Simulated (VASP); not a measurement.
Wanted: the native input for a VASP 6.6.1 run.

* Task: relaxation of cell and atoms
* Functional: r2SCAN
* Potentials or basis: VASP PAW PBE potentials, release 64 (Mg, O)
* Cutoff: 660 eV
* k mesh: 10 × 10 × 10
* Occupations: gaussian, width 0.02 eV
* Spin: no spin polarisation
* Target pressure: 0.61 GPa
* Dipole correction: no
* Further INCAR settings: ALGO = Normal; EDIFF = 1e-07; IBRION = 2; EDIFFG = -0.002; NSW = 100; ISIF = 3

MgO:

```
CELL_PARAMETERS angstrom
0.00000 2.10850 2.10850
2.10850 0.00000 2.10850
2.10850 2.10850 0.00000
ATOMIC_POSITIONS crystal
Mg 0.00000 0.00000 0.00000
O 0.50000 0.50000 0.50000
```

The input as run:

POSCAR

```
MgO
1.0
    0.0000000000      2.1085000000      2.1085000000
    2.1085000000      0.0000000000      2.1085000000
    2.1085000000      2.1085000000      0.0000000000
Mg O
1 1
Direct
    0.0000000000      0.0000000000      0.0000000000
    0.5000000000      0.5000000000      0.5000000000
```

INCAR.step1

```
SYSTEM = MgO
ALGO     = Normal         ! electronic algorithm
EDIFF    = 1E-5           ! SCF threshold, eV
EDIFFG   = -0.005         ! ionic threshold
ENCUT    = 660            ! plane-wave cutoff, eV
GGA      = PE             ! functional
GGA_COMPAT= .FALSE.      
IBRION   = 2              ! ionic algorithm
ISIF     = 3              ! what is computed and relaxed
ISMEAR   = 0              ! smearing method
LASPH    = .TRUE.         ! aspherical terms in the spheres
LCHARG   = .FALSE.        ! write CHGCAR
LREAL    = .FALSE.        ! projectors in reciprocal space
LWAVE    = .TRUE.         ! write WAVECAR
NELM     = 120            ! most SCF steps
NELMIN   = 4            
NSW      = 100            ! ionic steps
PREC     = Accurate       ! precision mode
SIGMA    = 0.02           ! smearing width, eV
```

INCAR.step2

```
SYSTEM = MgO
ALGO     = Normal         ! electronic algorithm
EDIFF    = 1E-7           ! SCF threshold, eV
EDIFFG   = -0.002         ! ionic threshold
ENCUT    = 660            ! plane-wave cutoff, eV
GGA_COMPAT= .FALSE.      
IBRION   = 2              ! ionic algorithm
ISIF     = 3              ! what is computed and relaxed
ISMEAR   = 0              ! smearing method
ISTART   = 1            
LASPH    = .TRUE.         ! aspherical terms in the spheres
LCHARG   = .FALSE.        ! write CHGCAR
LMIXTAU  = .TRUE.       
LREAL    = .FALSE.        ! projectors in reciprocal space
LWAVE    = .FALSE.        ! write WAVECAR
METAGGA  = R2SCAN         ! meta-GGA
NELM     = 120            ! most SCF steps
NELMIN   = 4            
NSW      = 100            ! ionic steps
PREC     = Accurate       ! precision mode
PSTRESS  = 6.1          
SIGMA    = 0.02           ! smearing width, eV
```

KPOINTS

```
k-points
0
G
  10 10 10
  0 0 0
```

Potentials or basis: VASP PAW PBE potentials, release 64 (Mg, O).

Command:

```sh
$ cat potpaw_PBE.64/Mg/POTCAR potpaw_PBE.64/O/POTCAR > POTCAR
$ cp INCAR.step1 INCAR
$ mpirun -np 1 vasp_std > vasp.out
$ cp INCAR.step2 INCAR
$ mpirun -np 1 vasp_std > vasp.out
```

It gave:

```yaml
Relaxed_volume: 9.18 Å³/atom
Relaxed_cell: a = 2.961 Å, b = 2.961 Å, c = 2.961 Å, α = 60.00°, β = 60.00°, γ = 60.00°
Space_group_after_relaxing_to_0.1_Å: Fm-3m (No. 225)
Energy_change_on_relaxing_the_run_minimises_the_enthalpy: -1.4 meV/atom
Ionic_steps: 3
Pressure_after_relaxing: 0.6 GPa
Band_gap_on_the_k_mesh: 5.79 eV
```

Caveat: the cell is relaxed towards a set pressure, so the run minimises the enthalpy, not the energy; the PAW data sets were made with another functional, which shifts forces and pressure a little.

Wall time 2.1 min on 1 thread of Intel Xeon 8481C, on a shared host, peak memory 0.18 GiB.
